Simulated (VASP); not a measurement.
# ZrB (P-6m2) in VASP: a series of runs, part 2 of 2

VASP 6.6.1. The steps go on from the part before.

**3. Single point, PBE**

This run uses another cell than the first one, of 15.27 Å³/atom.

File INCAR:

```
SYSTEM = ZrB
PREC = Accurate
ENCUT = 500
EDIFF = 1E-6
ISMEAR = 0
SIGMA = 0.1
LREAL = .False.
LASPH = .True.
NELM = 120
ALGO = Normal
ISIF = 2
LWAVE = .False.
LCHARG = .False.
GGA = PE
NBANDS = 14
GGA_COMPAT = .False.
```

File KPOINTS:

```
regular mesh
0
Gamma
  6 6 6
  0 0 0
```

File POSCAR:

```
ZrB
1.0
    3.2901604045      0.0000000033      0.0000000000
   -1.6450802051      2.8493624911      0.0000000000
    0.0000000000      0.0000000000      3.2574604102
Zr B
1 1
Direct
    0.0000000000      0.0000000000      0.0000000000
    0.3333333333      0.6666666667      0.5000000000
```

Potentials or basis: VASP PAW PBE potentials, release 64 (Zr_sv, B).

On the command line:

```console
cat potpaw_PBE.64/Zr_sv/POTCAR potpaw_PBE.64/B/POTCAR > POTCAR
mpirun -np 1 vasp_std > vasp.out
```

OUTCAR:

```text
SYSTEM = ZrB
   PREC = Accurate
   ENCUT = 500
   EDIFF = 1E-6
   ISMEAR = 0
   LREAL = .False.
   LASPH = .True.
   NELM = 120
   ISIF = 2
   GGA = PE

 ion  position               nearest neighbor table
   1  0.000  0.000  0.000-   2 2.50   2 2.50   2 2.50   2 2.50   2 2.50   2 2.50
   2  0.333  0.667  0.500-   1 2.50   1 2.50   1 2.50   1 2.50   1 2.50   1 2.50

  LATTYP: Found a hexagonal cell.
 ALAT       =     3.2901604045
 C/A-ratio  =     0.9900612766

  Lattice vectors:

 A1 = (   3.2901604045,   0.0000000033,   0.0000000000)
 A2 = (  -1.6450802051,   2.8493624911,   0.0000000000)
 A3 = (   0.0000000000,   0.0000000000,   3.2574604102)

Analysis of symmetry for initial positions (statically):
=====================================================================
 Subroutine PRICEL returns:
 Original cell was already a primitive cell.

 Routine SETGRP: Setting up the symmetry group for a
 hexagonal supercell.

 Subroutine GETGRP returns: Found 12 space group operations
 (whereof 12 operations were pure point group operations)
 out of a pool of 24 trial point group operations.

The static configuration has the point symmetry D_3h.

Analysis of symmetry for dynamics (positions and initial velocities):
=====================================================================
 Subroutine PRICEL returns:
 Original cell was already a primitive cell.

 Routine SETGRP: Setting up the symmetry group for a
 hexagonal supercell.

 Subroutine GETGRP returns: Found 12 space group operations
 (whereof 12 operations were pure point group operations)
 out of a pool of 24 trial point group operations.

The dynamic configuration has the point symmetry D_3h.

 Subroutine INISYM returns: Found 12 space group operations
 (whereof 12 operations are pure point group operations),
 and found     1 'primitive' translations

----------------------------------------------------------------------------------------

                                     Primitive cell

  volume of cell :      30.5382

  direct lattice vectors                    reciprocal lattice vectors
     3.290160404  0.000000003  0.000000000     0.303936549  0.175477849  0.000000000
    -1.645080205  2.849362491  0.000000000    -0.000000000  0.350955697  0.000000000
     0.000000000  0.000000000  3.257460410     0.000000000  0.000000000  0.306987614

  length of vectors
     3.290160404  3.290160404  3.257460410     0.350955697  0.350955697  0.306987614

  position of ions in fractional coordinates (direct lattice)
     0.000000000  0.000000000  0.000000000
     0.333333333  0.666666667  0.500000000

  ion indices of the primitive-cell ions
   primitive index   ion index
                 1           1
                 2           2

----------------------------------------------------------------------------------------

 KPOINTS: regular mesh

Automatic generation of k-mesh.
 Grid dimensions read from file:
 generate k-points for:    6    6    6

 Generating k-lattice:

  Cartesian coordinates                     Fractional coordinates (reciprocal lattice)
     0.050656092  0.029246308  0.000000000     0.166666667 -0.000000000  0.000000000
    -0.000000000  0.058492616  0.000000000    -0.000000000  0.166666667  0.000000000
     0.000000000  0.000000000  0.051164602     0.000000000  0.000000000  0.166666667
[... 41 lines left out ...]
   total plane-waves  NPLWV =  13824
   dimension x,y,z NGX =    24 NGY =   24 NGZ =   24
   dimension x,y,z NGXF=    48 NGYF=   48 NGZF=   48
   ions per type =               1   1
   NGX,Y,Z   is equivalent  to a cutoff of  12.13, 12.13, 12.25 a.u.
   NGXF,Y,Z  is equivalent  to a cutoff of  24.25, 24.25, 24.50 a.u.
 SYSTEM =  ZrB
   PREC   = accura    normal or accurate (medium, high low for compatibility)
   ISTART =      0    job   : 0-new  1-cont  2-samecut
   ICHARG =      2    charge: 1-file 2-atom 10-const
   ISPIN  =      1    spin polarized calculation?
   LNONCOLLINEAR =      F non collinear calculations
   LSORBIT =      F    spin-orbit coupling
   LASPH  =      T    aspherical Exc in radial PAW
   ENCUT  =  500.0 eV  36.75 Ry    6.06 a.u.   6.00  6.00  5.94*2*pi/ulx,y,z
   NELM   =    120;   NELMIN=  2; NELMDL= -5     # of ELM steps
   EDIFF  = 0.1E-05   stopping-criterion for ELM
   LREAL  =      F    real-space projection
   EDIFFG = 0.1E-04   stopping-criterion for IOM
   NSW    =      0    number of steps for IOM
   IBRION =     -1    ionic relax: 0-MD 1-quasi-New 2-CG
   NFREE  =      0    steps in history (QN), initial steepest desc. (CG)
   ISIF   =      2    stress and relaxation
   ISYM   =      2    0-nonsym 1-usesym 2-fastsym
   POTIM  = 0.5000    time-step for ionic-motion
   TEBEG  =    0.0;   TEEND  =   0.0 temperature during run
   PSTRESS=    0.0 pullay stress
   NELECT =      15.0000    total number of electrons
   NUPDOWN=      -1.0000    fix difference up-down
   EMIN   =  10.00;   EMAX   =-10.00  energy-range for DOS
   EFERMI =   0.00;   METHOD = LEGACY
   ISMEAR =     0;   SIGMA  =   0.10  broadening in eV -4-tet -1-fermi 0-gaus
   EFERMI_NEDOS =   21; number of points for ismear=-14 and -15
   IALGO  =     38    algorithm
   IMIX   =      4    mixing-type and parameters
     AMIX     =   0.40;   BMIX     =  1.00
     AMIX_MAG =   1.60;   BMIX_MAG =  1.00
  volume/ion in A,a.u.               =      15.27       103.04
  Fermi-wavevector in a.u.,A,eV,Ry     =   1.291687  2.440934 22.700711  1.668455
  Thomas-Fermi vector in A             =   2.423441
   LORBIT       =      0    0 simple, 1 ext, 2 COOP (PROOUT), +10 PAW based schemes
   GGA     = PE    functional components
   LHFCALC =     F    Hartree Fock is set to
   AEXX    =    0.0000 exact exchange contribution
   IVDW    =     0    specifies the selected vdW correction
   LEPSILON=     F    determine dielectric tensor
   LRPA    =     F    only Hartree local field effects (RPA)
 non-spin polarized calculation
 Gauss-broadening in eV      SIGMA  =   0.10
  energy-cutoff  :      500.00
  volume of cell :       30.54
 maximum number of plane-waves:       798
 NGX is ok and might be reduce to    24
   NGX = 11   NGY = 11   NGZ = 11

 number of electron      14.9999999 magnetization

 Free energy of the ion-electron system (eV)
  ---------------------------------------------------
  ext. energy  EPLUGINS =         0.00000000
  ---------------------------------------------------
  free energy    TOTEN  =       -14.79435367 eV

  energy without entropy =      -14.78671277  energy(sigma->0) =      -14.79053322

 E-fermi :   7.7555     XC(G=0): -11.2843

 val. band max:        7.7380983481   @ k =   0.1667   0.1667   0.1667
 cond. band min:       7.8025319133   @ k =   0.1667   0.1667   0.3333
 fundamental gap:      0.0644335652
 Fermi energy:         7.7555481689

 k-point     1 :       0.0000    0.0000    0.0000
  band No.  band energies     occupation
      1     -40.4488      2.00000
      2     -18.2786      2.00000
      3     -18.2786      2.00000
      4     -18.1629      2.00000
      5      -0.7908      2.00000
      6       6.6596      2.00000
      7       7.4887      1.99984
      8       7.4887      1.99984
      9      10.0991      0.00000
     10      12.2160      0.00000
     11      12.2160      0.00000
     12      14.4863      0.00000
     13      14.4863      0.00000
     14      15.3080      0.00000
[... 377 lines left out ...]
      1     -40.3541      2.00000
      2     -18.6939      2.00000
      3     -18.5751      2.00000
      4     -18.3380      2.00000
      5       1.9381      2.00000
      6       4.8698      2.00000
      7       7.0538      2.00000
      8       7.2087      2.00000
      9       8.5047      0.00000
     10      11.6691      0.00000
     11      13.6080      0.00000
     12      14.4683      0.00000
     13      16.3911      0.00000
     14      19.0670      0.00000

 [... further k-points ...]

------------------------ aborting loop because EDIFF is reached ----------------------------------------

  FORCE on cell =-STRESS in cart. coord.  units (eV):
  Direction    XX          YY          ZZ          XY          YZ          ZX
  --------------------------------------------------------------------------------------
  -------------------------------------------------------------------------------------
  Total        0.0590472      0.0590472      0.0589707      0.0000000      0.0000000      0.0000000
  in kB        3.0978924      3.0978924      3.0938746      0.0000000      0.0000000      0.0000000
  external PRESSURE =       3.0965531 kB  Pullay stress =       0.0000000 kB

 VOLUME and BASIS-vectors are now :
 -----------------------------------------------------------------------------
  energy-cutoff  :      500.00
  volume of cell :       30.54
      direct lattice vectors                 reciprocal lattice vectors
     3.290160404  0.000000003  0.000000000     0.303936549  0.175477849  0.000000000
    -1.645080205  2.849362491  0.000000000    -0.000000000  0.350955697  0.000000000
     0.000000000  0.000000000  3.257460410     0.000000000  0.000000000  0.306987614

 POSITION                                       TOTAL-FORCE (eV/Angst)
 -----------------------------------------------------------------------------------
      0.00000      0.00000      0.00000        -0.000000      0.000000      0.000000
     -0.00000      1.89957      1.62873         0.000000     -0.000000      0.000000
 -----------------------------------------------------------------------------------
    total drift:                               -0.000000      0.000000      0.000000

  FREE ENERGIE OF THE ION-ELECTRON SYSTEM (eV)
  ---------------------------------------------------
  free  energy   TOTEN  =       -14.7943536662 eV

  energy  without entropy=      -14.7867127697  energy(sigma->0) =      -14.79053322
```

OSZICAR:

```text
N       E                     dE             d eps       ncg     rms          rms(c)
DAV:   1     0.928665274240E+02    0.92867E+02   -0.76249E+03   792   0.992E+02
DAV:   2    -0.127864578280E+02   -0.10565E+03   -0.10008E+03  1012   0.269E+02
DAV:   3    -0.168603018041E+02   -0.40738E+01   -0.39989E+01  1286   0.440E+01
DAV:   4    -0.169344436629E+02   -0.74142E-01   -0.74131E-01   916   0.508E+00
DAV:   5    -0.169351686186E+02   -0.72496E-03   -0.72494E-03  1190   0.450E-01    0.152E+01
DAV:   6    -0.147900574309E+02    0.21451E+01   -0.40340E+00   910   0.157E+01    0.489E+00
DAV:   7    -0.147974022505E+02   -0.73448E-02   -0.24221E-01   930   0.345E+00    0.316E+00
DAV:   8    -0.147959234027E+02    0.14788E-02   -0.51378E-02  1036   0.188E+00    0.562E-01
DAV:   9    -0.147942770282E+02    0.16464E-02   -0.72525E-03   992   0.517E-01    0.206E-01
DAV:  10    -0.147943860783E+02   -0.10905E-03   -0.72148E-04   874   0.297E-01    0.713E-02
DAV:  11    -0.147943538429E+02    0.32235E-04   -0.73682E-05  1006   0.653E-02    0.911E-03
DAV:  12    -0.147943536662E+02    0.17667E-06   -0.23482E-06   912   0.142E-02
   1 F= -.14794354E+02 E0= -.14790533E+02  d E =-.764090E-02
```

Wall time 8 s (1 thread of Intel Xeon 8481C, shared host); peak memory 0.14 GiB.

Results:

- Free energy: -14.7944 eV
- Pressure: 0.3 GPa
- Band gap on the k mesh: zero (an odd number of electrons rules out a gap without spin polarisation)

Levels at points of the mesh, in eV from the Fermi level:
| k point | band 6 | band 7 | band 8 | band 9 | band 10 | band 11 |
| --- | --- | --- | --- | --- | --- | --- |
| (0.00, 0.00, 0.00) | -1.10 | -0.27 | -0.27 | 2.34 | 4.46 | 4.46 |
| (0.50, 0.00, 0.00) | -3.34 | -0.67 | -0.52 | 2.03 | 3.78 | 5.28 |
| (0.00, 0.00, 0.50) | -4.46 | 0.97 | 0.97 | 1.54 | 1.54 | 4.88 |
| (0.50, 0.00, 0.50) | -2.79 | -1.20 | -0.89 | 1.77 | 5.22 | 5.89 |

Caveat: the k points lie up to 0.37 Å⁻¹ apart, too coarse for converged energies and pressures of a metal; an odd number of electrons without spin polarisation forces a metal; a magnetic or distorted state may lie lower.

The gap in the log of VASP goes by the Fermi energy; the results here count the filled bands.